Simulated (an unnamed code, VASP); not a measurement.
## Two plane-wave programs on B3C2

```
CELL_PARAMETERS angstrom
2.78871 0.00000 0.00000
0.00000 2.78871 0.00000
0.00000 0.00000 4.37743
ATOMIC_POSITIONS crystal
B 0.50000 0.00000 0.96129
B 0.00000 0.50000 0.96129
B 0.00000 0.00000 0.40542
C 0.00000 0.00000 0.75459
C 0.50000 0.50000 0.18740
```

Change from the starting cell: species swapped into the Cu3Te2 type (P4mm, No. 99).

Alike in both runs: functional PBE; k mesh 6 × 6 × 4; occupations gaussian, width 0.1 eV; no spin polarisation.

The unnamed code relaxed the structure, and its values are those at the end. VASP's run is a single point on that final structure, the one shown.

|  | VASP | unnamed code |
| --- | --- | --- |
| version | VASP 6.6.1 | unnamed code |
| potentials or method | VASP PAW PBE potentials, release 64 (B, C) | scalar-relativistic, plane waves, PAW |
| plane-wave cutoff (eV) | 520 | 420 |
| valence electrons in the cell | 17 | 17 |

```tsv
	VASP	unnamed code	unnamed code less VASP
gap on the k mesh at the Fermi level (eV)	none	none	-
pressure (GPa)	-0.2	-0.3	-0.10
rms of the force components (eV/Å)	0.013	0.006	-0.0065
```

A gap of «none» marks a metal or a gap that the smearing closes. With one functional, cell and mesh, what is left measures potentials, basis and numerics.

The k mesh is coarse, so the values compare programs but aren't converged.

How long it took:

|  | unnamed code | VASP |
| --- | --- | --- |
| wall time | 45 s | not given |
| run on | 1 thread | 1 core |
| processor | Intel Xeon at 2.5 GHz (Skylake/Cascade Lake) | Intel Xeon 8259CL |
| launch command | `dft run input.yaml --threads 1 --pin off --max-ram 2560MiB --backend cpu --events-out ev --progress --plain --runs-dir out` | `mpirun -np 1 vasp_std > vasp.out` |

Each run was timed once on a shared host, so it is rough. The unnamed code's time covers its whole relaxation, of 10 steps. The unnamed code was a development build.
